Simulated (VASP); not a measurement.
# Zn15CdGe16As32: single point with HSE06

Zn15CdGe16As32:

```
CELL_PARAMETERS angstrom
11.34482 -0.00118 -0.00027
-0.00118 11.33927 -0.00027
-0.00026 -0.00026 11.20102
ATOMIC_POSITIONS crystal
Zn 0.99889 0.99994 0.00049
Zn 0.99904 0.49967 0.00042
Zn 0.49941 0.99982 0.00007
Zn 0.49932 0.49965 0.00065
Zn 0.00203 0.25028 0.24836
Zn 0.99967 0.74873 0.24988
Zn 0.49792 0.24700 0.24851
Zn 0.49997 0.74949 0.25002
Zn 0.24971 0.99913 0.75049
Zn 0.25043 0.49893 0.75085
Zn 0.75126 0.99742 0.75228
Zn 0.74830 0.50121 0.75252
Zn 0.24944 0.24997 0.50007
Zn 0.24931 0.74999 0.50018
Zn 0.74941 0.74994 0.50051
Ge 0.00313 0.99815 0.49915
Ge 0.00389 0.50315 0.50099
Ge 0.49882 0.99840 0.50051
Ge 0.49880 0.50284 0.49924
Ge 0.25075 0.00058 0.24964
Ge 0.25072 0.50077 0.24977
Ge 0.75069 0.99883 0.24867
Ge 0.75006 0.50306 0.24890
Ge 0.25110 0.25071 0.00040
Ge 0.25089 0.75065 0.99988
Ge 0.75101 0.25086 0.00008
Ge 0.75114 0.75030 0.99939
Ge 0.00336 0.25101 0.75156
Ge 0.00085 0.75086 0.75014
Ge 0.49861 0.25014 0.75118
Ge 0.50056 0.75080 0.75003
As 0.12539 0.12496 0.12351
As 0.12477 0.62474 0.12384
As 0.62524 0.12450 0.12402
As 0.62487 0.62618 0.12315
As 0.12609 0.12468 0.62524
As 0.12797 0.62666 0.62683
As 0.61959 0.11816 0.63185
As 0.62533 0.62511 0.62548
As 0.37554 0.37460 0.12558
As 0.37590 0.87504 0.12550
As 0.87507 0.37541 0.12636
As 0.87546 0.87379 0.12480
As 0.37469 0.12492 0.37618
As 0.37356 0.62728 0.37529
As 0.88153 0.11928 0.36936
As 0.87525 0.62571 0.37650
As 0.12532 0.37501 0.37446
As 0.12648 0.87284 0.37341
As 0.61786 0.38045 0.36738
As 0.62494 0.87432 0.37456
As 0.37457 0.37505 0.62379
As 0.37308 0.87345 0.62463
As 0.88243 0.38303 0.63211
As 0.87522 0.87488 0.62396
As 0.12608 0.37575 0.87718
As 0.12476 0.87586 0.87616
As 0.62435 0.37496 0.87578
As 0.62521 0.87506 0.87635
As 0.37403 0.12464 0.87522
As 0.37533 0.62455 0.87458
As 0.87545 0.12531 0.87418
As 0.87521 0.62480 0.87448
Cd 0.75062 0.25166 0.50110
```

| Item | Value |
| --- | --- |
| Program | VASP 6.6.1 |
| Task | single point |
| Functional | HSE06 |
| Potentials or basis | VASP PAW PBE potentials, release 64 (Zn, Ge_d, As, Cd) |
| Cutoff | 520 eV |
| k mesh | 1 × 1 × 1 |
| Occupations | fermi-dirac, width 0.05 eV |
| Spin | no spin polarisation |
| Dipole correction | no |
| Grid for exact exchange (PRECFOCK) | Fast |
| Further INCAR settings | LREAL = Auto; ALGO = Normal; EDIFF = 1e-06; NBANDS = 326 |
| Share of exact exchange | 0.25 |
| Screening parameter | 0.2079 1/Å |

| Property | Result |
| --- | --- |
| Pressure | 1.4 GPa |
| Largest force | 0.516 eV/Å |
| Band gap on the k mesh | 1.09 eV |

Forces in eV/Å, atoms in the order of the input:
```
Zn   0.013  0.020 -0.015
Zn   0.005  0.020 -0.018
Zn   0.004  0.021 -0.027
Zn   0.011  0.028 -0.019
Zn   0.014 -0.006 -0.019
Zn   0.028  0.003 -0.023
Zn   0.012  0.015 -0.035
Zn   0.019  0.004 -0.024
Zn   0.018  0.006 -0.016
Zn   0.025  0.010 -0.022
Zn   0.013  0.000 -0.030
Zn   0.009  0.012 -0.014
Zn   0.001  0.016 -0.022
Zn   0.006  0.018 -0.025
Zn   0.007  0.018 -0.018
Ge  -0.064 -0.066 -0.017
Ge  -0.042 -0.082 -0.012
Ge  -0.068 -0.084  0.016
Ge  -0.045 -0.092 -0.022
Ge  -0.075 -0.055  0.001
Ge  -0.075 -0.035 -0.002
Ge  -0.046 -0.067 -0.019
Ge  -0.085 -0.073 -0.006
Ge  -0.049 -0.080 -0.007
Ge  -0.046 -0.077  0.002
Ge  -0.054 -0.081 -0.004
Ge  -0.052 -0.063  0.003
Ge  -0.080 -0.042  0.015
Ge  -0.067 -0.033 -0.001
Ge  -0.072 -0.055 -0.010
Ge  -0.075 -0.058  0.009
As   0.433  0.024  0.058
As   0.453  0.032  0.052
As   0.464  0.025  0.046
As   0.447  0.004  0.050
As  -0.376  0.005 -0.028
As  -0.396  0.005 -0.031
As  -0.367  0.031  0.001
As  -0.399  0.006 -0.023
As  -0.385  0.021 -0.007
As  -0.393  0.005 -0.025
As  -0.391  0.021 -0.024
As  -0.383  0.024 -0.005
As   0.012 -0.394 -0.021
As   0.015 -0.397 -0.039
As   0.036 -0.375 -0.010
As   0.012 -0.379 -0.012
As   0.016  0.464  0.050
As   0.019  0.455  0.034
As   0.055  0.508  0.075
As   0.016  0.442  0.048
As   0.451  0.036  0.052
As   0.477  0.052  0.057
As   0.424 -0.014  0.001
As   0.459  0.025  0.053
As   0.016 -0.411 -0.031
As   0.006 -0.397 -0.021
As   0.016 -0.391 -0.025
As   0.001 -0.381 -0.045
As   0.022  0.443  0.038
As   0.026  0.456  0.042
As   0.032  0.462  0.031
As   0.017  0.463  0.056
Cd  -0.027 -0.010 -0.018
```

Stress tensor (GPa, compression positive):
```
1.44 0.05 0.04
0.05 1.46 0.04
0.04 0.04 1.27
```

Levels at points of the mesh, in eV from the valence-band top:
```
           k point  band 285  band 286  band 287  band 288  band 289  band 290  band 291  band 292
(0.00, 0.00, 0.00)     -0.81     -0.08     -0.08      0.00      1.09      1.33      1.33      1.37
```

It took 16 min on 1 × NVIDIA H100 80GB with 1 thread of AMD EPYC 7R13 Processor (Zen 3) (shared host), peak memory 1.8 GiB.

Caveat: the k points lie up to 0.56 Å⁻¹ apart; the PAW data sets were made with another functional, which shifts forces and pressure a little. A k mesh can miss the band edges.
